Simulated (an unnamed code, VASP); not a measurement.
**ZrH: VASP beside the unnamed code**

Contents of INCAR:

```
SYSTEM = ZrH
  PREC = Accurate
  ENCUT = 520
  EDIFF = 1E-8
  ISMEAR = -1
  SIGMA = 0.02
  LREAL = .False.
  LASPH = .True.
  NELM = 100
  ALGO = Normal
  ISIF = 2
  LWAVE = .False.
  LCHARG = .False.
  GGA = PS
  LEFG = .True.
  NBANDS = 21
```

The input KPOINTS:

```
Automatic mesh
0
Gamma
  9 9 6
  0 0 0
```

POSCAR

```
ZrH
1.0
    3.2535651720      0.0000000000      0.0000000000
    0.0000000000      3.2535651720      0.0000000000
    0.0000000000      0.0000000000      4.9644386590
Zr H
2 2
Direct
    0.0000000000      0.5000000000      0.0000000000
    0.5000000000      0.0000000000      0.5000000000
    0.0000000000      0.0000000000      0.7500000000
    0.0000000000      0.0000000000      0.2500000000
```

Input for the unnamed code:

```yaml
crystal:
  lattice:
    - [3.253565172, 0.0, 0.0]
    - [0.0, 3.253565172, 0.0]
    - [0.0, 0.0, 4.964438659]
  atoms:
    - { symbol: Zr, position: [0.0, 0.5, 0.0] }
    - { symbol: Zr, position: [0.5, 0.0, 0.5] }
    - { symbol: H, position: [0.0, 0.0, 0.75] }
    - { symbol: H, position: [0.0, 0.0, 0.25] }
kpoints:
  mp_grid: { grid: [9, 9, 6] }
scf:
  occupations: { method: fermi_dirac, width: 0.02 }
hamiltonian:
  xc: pbesol
  pseudopotentials: { kind: paw }
output:
  forces: true
  stress: true
  eigenvalues: true
  efg: { contact_densities: true }
```

Change from the starting cell: volume scaled by 1.01, PAW files.

Alike in both runs: task electric field gradients; functional PBEsol; k mesh 9 × 9 × 6; occupations fermi-dirac, width 0.02 eV; no spin polarisation.

```csv
,VASP,unnamed code
version,VASP 6.6.1,unnamed code
potentials or method,"VASP PAW PBE potentials, release 64 (Zr_sv, H)","PAW with the unnamed code's default frozen-core files, scalar-relativistic"
plane-wave cutoff (eV),520,420
valence electrons in the cell,26,26
```

The unnamed code gave:

* pressure (GPa): -3.7
* traceless stress, the component that is largest in VASP (GPa): 0.96
* size of Vzz on the site where it differs most (V/Å²): 73.3

Which values does VASP return?

Pressure (GPa): -3.6; traceless stress, the component that is largest in VASP (GPa): 0.95; size of Vzz on the site where it differs most (V/Å²): 76.1.

VASP's potentials were made for PBE, not for PBEsol. The functional is the same, so the differences come from potentials, cutoffs and numerics.

Time and hardware:

- unnamed code: 5.8 s of wall time on 1 thread of an Intel Xeon Platinum 8259CL (Skylake/Cascade Lake), started by `dft run input.yaml --threads 1 --pin off --max-ram 4096MiB --backend cpu --events-out ev --progress --plain --runs-dir out`.

Each run was timed once on a shared host, so it is rough. A time includes anything else that the run computed. The unnamed code was a development build. These times show the scale of the cost.
